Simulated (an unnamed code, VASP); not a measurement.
## Ga3BAs4 in VASP and in the unnamed code

```xyz
8
Lattice="3.8361 0.0000 0.0000 0.0000 7.7065 0.0000 0.0000 0.0000 5.4778" Properties=species:S:1:pos:R:3 pbc="T T T"
B     0.0000    0.0000   -0.0597
As    1.9180    0.0000    1.0836
As    0.0000    1.7242    4.2136
As    1.9180    3.8533    1.4873
As    0.0000    5.9824    4.2136
Ga    1.9180    1.7879    2.7347
Ga    0.0000    3.8533    0.0258
Ga    1.9180    5.9187    2.7347
```

Alike in both runs: task single point; functional PBE0; k mesh 4 × 2 × 4; no spin polarisation.

```csv
,VASP,unnamed code
version,VASP 6.6.1,unnamed code
potentials or method,"VASP PAW PBE potentials, release 64 (B, As, Ga_d)","plane waves, PAW"
plane-wave cutoff (eV),520,420
occupations,"gaussian, width 0.01 eV",fixed
valence electrons in the cell,62,102
```

|  | VASP | unnamed code | unnamed code less VASP |
| --- | --- | --- | --- |
| gap on the k mesh at the Fermi level (eV) | 1.89 | 1.85 | -0.042 |
| pressure (GPa) | 0.0 | 0.2 | +0.21 |
| rms of the force components (eV/Å) | 0.048 | 0.050 | +0.0030 |

VASP's potentials hold 62 valence electrons a cell and the unnamed code's 102, so a difference there can come from the potentials and not from the codes. The unnamed code's warnings: stress exchange threshold loose, stress scf threshold loose.

Cost of the runs:

|  | VASP | unnamed code |
| --- | --- | --- |
| wall time | not given | 133 s |
| run on | 4 cores (one MPI rank each) | 4 threads |
| processor | Intel Xeon Platinum 8559C (Emerald Rapids) | Arm Neoverse V2 |
| launch command | `mpirun -np 4 vasp_std > vasp.out` | `dft run input.yaml --threads 4 --pin off --max-ram 6451MiB --backend cpu --events-out ev --progress --plain --runs-dir out` |

Each time is that of a single run on a shared host, so it is rough. A run may also have computed things that aren't shown. The unnamed code was a development build.
